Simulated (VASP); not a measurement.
Set up this calculation in VASP 6.6.1, as the native input.

```
Task                   : single point
Functional             : LDA
Potentials or basis    : VASP PAW LDA potentials, release 64 (Ta_pv, As)
Cutoff                 : 500 eV
k mesh                 : 12 × 12 × 12
Occupations            : gaussian, width 0.02 eV
Spin                   : no spin polarisation
Dipole correction      : no
Further INCAR settings : ALGO = Normal; EDIFF = 1e-06; NBANDS = 24
```

The structure of TaAs lies in POSCAR:

```
TaAs
1.0
   -1.7218133622      1.7218133622      5.8679415361
    1.7218133622     -1.7218133622      5.8679415361
    1.7218133622      1.7218133622     -5.8679415361
Ta As
2 2
Direct
    0.5000294011      1.0000294011      0.5000000000
    0.7500294011      0.7500294011      0.0000000000
    0.0825700189      0.5825700189      0.5000000000
    0.3325700189      0.3325700189      0.0000000000
```

The input as run:

INCAR

```
SYSTEM = TaAs
PREC = Accurate
ENCUT = 500
EDIFF = 1E-6
ISMEAR = 0
SIGMA = 0.02
LREAL = .False.
LASPH = .True.
NELM = 120
ALGO = Normal
ISIF = 2
LWAVE = .False.
LCHARG = .True.
GGA = CA
LELF = .True.
LVHAR = .True.
NBANDS = 24
GGA_COMPAT = .False.
```

KPOINTS

```
regular mesh
0
Gamma
  12 12 12
  0 0 0
```

Potentials or basis: VASP PAW LDA potentials, release 64 (Ta_pv, As).

Launch:

```console
$ cat potpaw_LDA.64/Ta_pv/POTCAR potpaw_LDA.64/As/POTCAR > POTCAR
$ mpirun -np 1 vasp_std > vasp.out
```

It gave:

The pressure is -6.6 GPa, the largest force is 0.004 eV/Å and the band gap on the k mesh is zero (bands 16 and 17 overlap by 0.05 eV).

Caveat: the cell stands under tension; spin-orbit coupling is left out, which moves the levels of the heavy elements.

Run time: 8.9 min on 1 thread of Intel Xeon 8481C, on a shared host, peak memory 0.42 GiB.
